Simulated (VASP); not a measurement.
# Mg3Sb2 (P-3m1) in VASP: relaxation of the atoms with r2SCAN

Aim: the relaxation of the atoms of Mg3Sb2 with r2SCAN.

Program: VASP 6.6.1. These are calculated values, not measurements. Logs are shortened: lines on timing, memory, paths and dates and some standing lists are left out, and cuts for length are marked.

### Step 1. The cell of the first run

Symmetry: P-3m1, No. 164, trigonal system. The conventional cell has a = 4.541 Å, b = 4.541 Å, c = 7.196 Å, α = 90.00°, β = 90.00°, γ = 120.00°. Mg (site symmetry 3m) has 4 Sb at 2.80 to 2.91 Å and 6 Mg at 3.25 to 3.72 Å within 3.8 Å. Within 4.1 Å of Mg (site symmetry -3m) lie 6 Sb at 3.10 Å and 6 Mg at 3.72 Å. Within 3.7 Å of Sb (site symmetry 3m) lie 7 Mg at 2.80 to 3.10 Å.

### Step 2. Relaxation of the atoms, r2SCAN

The input, POSCAR:

```
Mg3Sb2
1.0
    4.5408232400      0.0000000000      0.0000000000
   -2.2704116200      3.9324682800      0.0000000000
    0.0000000000      0.0000000000      7.1962746900
Mg Sb
3 2
Direct
    0.3333333300      0.6666666700      0.6335056500
    0.6666666700      0.3333333300      0.3664943500
    0.0000000000      0.0000000000      0.0000000000
    0.3333333300      0.6666666700      0.2286768400
    0.6666666700      0.3333333300      0.7713231600
```

The input, INCAR.step1:

```
SYSTEM = Mg3Sb2
PREC     = Accurate       ! precision mode
ENCUT    = 580            ! plane-wave cutoff, eV
ISMEAR   = -1             ! smearing method
SIGMA    = 0.02           ! smearing width, eV
LREAL    = .False.        ! projectors in reciprocal space
LASPH    = .True.         ! aspherical terms in the spheres
NELM     = 120            ! most SCF steps
GGA      = PE             ! functional
ALGO     = Normal         ! electronic algorithm
EDIFF    = 1E-5           ! SCF threshold, eV
LWAVE    = .True.         ! write WAVECAR
LCHARG   = .False.        ! write CHGCAR
GGA_COMPAT= .False.      
IBRION   = 2              ! ionic algorithm
EDIFFG   = -0.01          ! ionic threshold
NELMIN   = 4            
NSW      = 100            ! ionic steps
```

The input, INCAR.step2:

```
SYSTEM = Mg3Sb2
PREC     = Accurate       ! precision mode
ENCUT    = 580            ! plane-wave cutoff, eV
EDIFF    = 1E-7           ! SCF threshold, eV
ISMEAR   = -1             ! smearing method
SIGMA    = 0.02           ! smearing width, eV
LREAL    = .False.        ! projectors in reciprocal space
LASPH    = .True.         ! aspherical terms in the spheres
NELM     = 120            ! most SCF steps
ALGO     = Normal         ! electronic algorithm
ISIF     = 2              ! what is computed and relaxed
LWAVE    = .False.        ! write WAVECAR
LCHARG   = .False.        ! write CHGCAR
METAGGA  = R2SCAN         ! meta-GGA
LMIXTAU  = .True.       
IBRION   = 2              ! ionic algorithm
NSW      = 50             ! ionic steps
EDIFFG   = -0.01          ! ionic threshold
ISTART   = 1            
GGA_COMPAT= .False.      
NELMIN   = 4
```

The input, KPOINTS:

```
regular mesh
0
Gamma
  6 6 4
  0 0 0
```

Potentials or basis: VASP PAW PBE potentials, release 64 (Mg, Sb).

Launch:

```
$ cat potpaw_PBE.64/Mg/POTCAR potpaw_PBE.64/Sb/POTCAR > POTCAR
$ cp INCAR.step1 INCAR
$ mpirun -np 1 vasp_std > vasp.out
$ cp INCAR.step2 INCAR
$ mpirun -np 1 vasp_std > vasp.out
```

OUTCAR:

```text
SYSTEM = Mg3Sb2
   PREC = Accurate
   ENCUT = 580
   EDIFF = 1E-7
   ISMEAR = -1
   LREAL = .False.
   LASPH = .True.
   NELM = 120
   ISIF = 2
   METAGGA = R2SCAN
   IBRION = 2
   NSW = 50
   EDIFFG = -0.01
   ISTART = 1
   NELMIN = 4

 ion  position               nearest neighbor table
   1  0.333  0.667  0.634-   5 2.80   5 2.80   5 2.80   4 2.91   2 3.25   2 3.25   2 3.25
   2  0.667  0.333  0.366-   4 2.80   4 2.80   4 2.80   5 2.91   1 3.25   1 3.25   1 3.25
   3  0.000  0.000  0.000-   4 3.10   5 3.10   5 3.10   4 3.10   5 3.10   4 3.10
   4  0.333  0.667  0.229-   2 2.80   2 2.80   2 2.80   1 2.91   3 3.10   3 3.10   3 3.10
   5  0.667  0.333  0.771-   1 2.80   1 2.80   1 2.80   2 2.91   3 3.10   3 3.10   3 3.10

  LATTYP: Found a hexagonal cell.
 ALAT       =     4.5408232400
 C/A-ratio  =     1.5847951593

  Lattice vectors:

 A1 = (   4.5408232400,   0.0000000000,   0.0000000000)
 A2 = (  -2.2704116200,   3.9324682800,   0.0000000000)
 A3 = (   0.0000000000,   0.0000000000,   7.1962746900)

Analysis of symmetry for initial positions (statically):
=====================================================================
 Subroutine PRICEL returns:
 Original cell was already a primitive cell.

 Routine SETGRP: Setting up the symmetry group for a
 hexagonal supercell.

 Subroutine GETGRP returns: Found 12 space group operations
 (whereof 12 operations were pure point group operations)
 out of a pool of 24 trial point group operations.

The static configuration has the point symmetry D_3d.

Analysis of symmetry for dynamics (positions and initial velocities):
=====================================================================
 Subroutine PRICEL returns:
 Original cell was already a primitive cell.

 Routine SETGRP: Setting up the symmetry group for a
 hexagonal supercell.

 Subroutine GETGRP returns: Found 12 space group operations
 (whereof 12 operations were pure point group operations)
 out of a pool of 24 trial point group operations.

The dynamic configuration has the point symmetry D_3d.

 Subroutine INISYM returns: Found 12 space group operations
 (whereof 12 operations are pure point group operations),
 and found     1 'primitive' translations

----------------------------------------------------------------------------------------

                                     Primitive cell

  volume of cell :     128.5013

  direct lattice vectors                    reciprocal lattice vectors
     4.540823240  0.000000000  0.000000000     0.220224384  0.127146607  0.000000000
    -2.270411620  3.932468280  0.000000000     0.000000000  0.254293215  0.000000000
     0.000000000  0.000000000  7.196274690     0.000000000  0.000000000  0.138960788

  length of vectors
     4.540823240  4.540823240  7.196274690     0.254293215  0.254293215  0.138960788

  position of ions in fractional coordinates (direct lattice)
     0.333333330  0.666666670  0.633505650
     0.666666670  0.333333330  0.366494350
     0.000000000  0.000000000  0.000000000
     0.333333330  0.666666670  0.228676840
     0.666666670  0.333333330  0.771323160

  ion indices of the primitive-cell ions
   primitive index   ion index
                 1           1
                 2           2
                 3           3
                 4           4
                 5           5

----------------------------------------------------------------------------------------

 KPOINTS: regular mesh

Automatic generation of k-mesh.
 Grid dimensions read from file:
 generate k-points for:    6    6    4

 Generating k-lattice:

  Cartesian coordinates                     Fractional coordinates (reciprocal lattice)
     0.036704064  0.021191101  0.000000000     0.166666667  0.000000000  0.000000000
     0.000000000  0.042382202  0.000000000     0.000000000  0.166666667  0.000000000
     0.000000000  0.000000000  0.034740197     0.000000000  0.000000000  0.250000000

  Length of vectors
     0.042382202  0.042382202  0.034740197

  Shift w.r.t. Gamma in fractional coordinates (k-lattice)
     0.000000000  0.000000000  0.000000000

 Subroutine IBZKPT returns following result:
 ===========================================

 Found     24 irreducible k-points:

 Following reciprocal coordinates:
            Coordinates               Weight
  0.000000  0.000000  0.000000      1.000000
  0.166667 -0.000000  0.000000      6.000000
  0.333333 -0.000000  0.000000      6.000000
  0.500000 -0.000000  0.000000      3.000000
  0.166667  0.166667  0.000000      6.000000
  0.333333  0.166667  0.000000     12.000000
[... 16 lines left out ...]
  0.333333  0.166667  0.500000     12.000000
  0.333333  0.333333  0.500000      2.000000
   k-points           NKPTS =     24   k-points in BZ     NKDIM =     24   number of bands    NBANDS=     12
   number of dos      NEDOS =    301   number of ions     NIONS =      5
   total plane-waves  NPLWV =  77760
   dimension x,y,z NGX =    36 NGY =   36 NGZ =   60
   dimension x,y,z NGXF=    72 NGYF=   72 NGZF=  120
   ions per type =               3   2
   NGX,Y,Z   is equivalent  to a cutoff of  13.18, 13.18, 13.86 a.u.
   NGXF,Y,Z  is equivalent  to a cutoff of  26.36, 26.36, 27.72 a.u.
 SYSTEM =  Mg3Sb2
   PREC   = accura    normal or accurate (medium, high low for compatibility)
   ISTART =      1    job   : 0-new  1-cont  2-samecut
   ICHARG =      0    charge: 1-file 2-atom 10-const
   ISPIN  =      1    spin polarized calculation?
   LNONCOLLINEAR =      F non collinear calculations
   LSORBIT =      F    spin-orbit coupling
   LASPH  =      T    aspherical Exc in radial PAW
   ENCUT  =  580.0 eV  42.63 Ry    6.53 a.u.   8.92  8.92 14.13*2*pi/ulx,y,z
   NELM   =    120;   NELMIN=  4; NELMDL=  0     # of ELM steps
   EDIFF  = 0.1E-06   stopping-criterion for ELM
   LREAL  =      F    real-space projection
   EDIFFG = -.1E-01   stopping-criterion for IOM
   NSW    =     50    number of steps for IOM
   IBRION =      2    ionic relax: 0-MD 1-quasi-New 2-CG
   NFREE  =      1    steps in history (QN), initial steepest desc. (CG)
   ISIF   =      2    stress and relaxation
   ISYM   =      2    0-nonsym 1-usesym 2-fastsym
   POTIM  = 0.5000    time-step for ionic-motion
   TEBEG  =    0.0;   TEEND  =   0.0 temperature during run
   PSTRESS=    0.0 pullay stress
   NELECT =      16.0000    total number of electrons
   NUPDOWN=      -1.0000    fix difference up-down
   EMIN   =  10.00;   EMAX   =-10.00  energy-range for DOS
   EFERMI =   0.00;   METHOD = LEGACY
   ISMEAR =    -1;   SIGMA  =   0.02  broadening in eV -4-tet -1-fermi 0-gaus
   EFERMI_NEDOS =   21; number of points for ismear=-14 and -15
   IALGO  =     38    algorithm
   IMIX   =      4    mixing-type and parameters
     AMIX     =   0.40;   BMIX     =  1.00
     AMIX_MAG =   1.60;   BMIX_MAG =  1.00
  volume/ion in A,a.u.               =      25.70       173.43
  Fermi-wavevector in a.u.,A,eV,Ry     =   0.817483  1.544820  9.092491  0.668279
  Thomas-Fermi vector in A             =   1.927939
   LORBIT       =      0    0 simple, 1 ext, 2 COOP (PROOUT), +10 PAW based schemes
   METAGGA = R2SCAN    functional components
   LHFCALC =     F    Hartree Fock is set to
   AEXX    =    0.0000 exact exchange contribution
   IVDW    =     0    specifies the selected vdW correction
   LEPSILON=     F    determine dielectric tensor
   LRPA    =     F    only Hartree local field effects (RPA)
 conjugate gradient relaxation of ions
 non-spin polarized calculation
  energy-cutoff  :      580.00
  volume of cell :      128.50
 maximum number of plane-waves:      4110
   NGX = 17   NGY = 17   NGZ = 29

--------------------------------------- Ionic step        1  -------------------------------------------

 number of electron      16.0000000 magnetization

 Free energy of the ion-electron system (eV)
  ---------------------------------------------------
  ext. energy  EPLUGINS =         0.00000000
  ---------------------------------------------------
  free energy    TOTEN  =       -66.24575112 eV

  energy without entropy =      -66.24575110  energy(sigma->0) =      -66.24575111

------------------------ aborting loop because EDIFF is reached ----------------------------------------

  FORCE on cell =-STRESS in cart. coord.  units (eV):
  Direction    XX          YY          ZZ          XY          YZ          ZX
  --------------------------------------------------------------------------------------
  -------------------------------------------------------------------------------------
  Total        0.7654990      0.7654990      0.7293424     -0.0000000      0.0000000      0.0000000
  in kB        9.5443786      9.5443786      9.0935718     -0.0000000      0.0000000      0.0000000
  external PRESSURE =       9.3941097 kB  Pullay stress =       0.0000000 kB
[... 63 lines left out ...]
  energy  without entropy=      -66.2460439052  energy(sigma->0) =      -66.24604391

--------------------------------------- Ionic step        3  -------------------------------------------

 number of electron      16.0000000 magnetization

 Free energy of the ion-electron system (eV)
  ---------------------------------------------------
  ext. energy  EPLUGINS =         0.00000000
  ---------------------------------------------------
  free energy    TOTEN  =       -66.24626511 eV

  energy without entropy =      -66.24626509  energy(sigma->0) =      -66.24626510

 E-fermi :   4.7903     XC(G=0):  -9.2518

 val. band max:        4.5281460568   @ k =   0.0000   0.0000   0.0000
 cond. band min:       5.0662587580   @ k =   0.3333   0.3333   0.0000
 fundamental gap:      0.5381127012
 Fermi energy:         4.7902971014

 k-point     1 :       0.0000    0.0000    0.0000
  band No.  band energies     occupation
      1      -6.2786      2.00000
      2      -4.9208      2.00000
      3      -0.6155      2.00000
      4       3.3385      2.00000
      5       3.3385      2.00000
      6       4.0931      2.00000
      7       4.0931      2.00000
      8       4.5281      2.00000
      9       6.3214      0.00000
     10       6.4068      0.00000
     11       7.9411      0.00000
     12       7.9411      0.00000
[... 375 lines left out ...]
  FREE ENERGIE OF THE ION-ELECTRON SYSTEM (eV)
  ---------------------------------------------------
  free  energy   TOTEN  =       -66.2462651068 eV

  energy  without entropy=      -66.2462650905  energy(sigma->0) =      -66.24626510

 reached required accuracy - stopping structural energy minimisation
```

Wall time 12 min (1 thread of Oxide Virtual Turin-like, shared host); peak memory 0.28 GiB.

Results:

```
Free energy                  : -66.2463 eV
Energy gained by relaxing    : 0.1 meV/atom
Ionic steps                  : 3
Pressure after relaxing      : 0.9 GPa
Largest force after relaxing : 0.010 eV/Å
Band gap on the k mesh       : 0.54 eV (least direct gap 1.75 eV)
```

Forces in eV/Å, atoms in the order of the input:
```
Mg   0.000  0.000 -0.010
Mg   0.000  0.000  0.010
Mg   0.000  0.000  0.000
Sb   0.000  0.000  0.005
Sb   0.000  0.000 -0.005
```

The path:
```tsv
step	energy change (eV)	largest force (eV/Å)	pressure (GPa)
1	0.0000	0.0604	0.94
2	-0.0003	0.0399	0.92
3	-0.0005	0.0097	0.88
```

Final structure:
```
CELL_PARAMETERS angstrom
4.54082 0.00000 0.00000
-2.27041 3.93247 0.00000
0.00000 0.00000 7.19627
ATOMIC_POSITIONS crystal
Mg 0.33333 0.66667 0.63344
Mg 0.66667 0.33333 0.36656
Mg 0.00000 0.00000 0.00000
Sb 0.33333 0.66667 0.22739
Sb 0.66667 0.33333 0.77261
```

Levels at points of the mesh, in eV from the valence-band top:
| k point | band 4 | band 5 | band 6 | band 7 | band 8 | band 9 | band 10 | band 11 | band 12 |
| --- | --- | --- | --- | --- | --- | --- | --- | --- | --- |
| (0.00, 0.00, 0.00) | -1.19 | -1.19 | -0.44 | -0.44 | 0.00 | 1.79 | 1.88 | 3.41 | 3.41 |
| (0.50, 0.00, 0.00) | -3.94 | -3.41 | -2.45 | -2.26 | -0.98 | 0.77 | 2.45 | 2.46 | 3.14 |
| (0.00, 0.00, 0.50) | -3.07 | -0.86 | -0.86 | -0.80 | -0.80 | 2.30 | 2.52 | 3.05 | 3.05 |
| (0.50, 0.00, 0.50) | -4.81 | -1.97 | -1.77 | -1.72 | -1.62 | 0.89 | 1.65 | 2.15 | 2.53 |

Caveat: semilocal functionals underestimate gaps, and a narrow one can read as zero; the PAW data sets were made with another functional, which shifts forces and pressure a little; spin-orbit coupling is left out, which moves the levels of the heavy elements. A k mesh can miss the band edges.
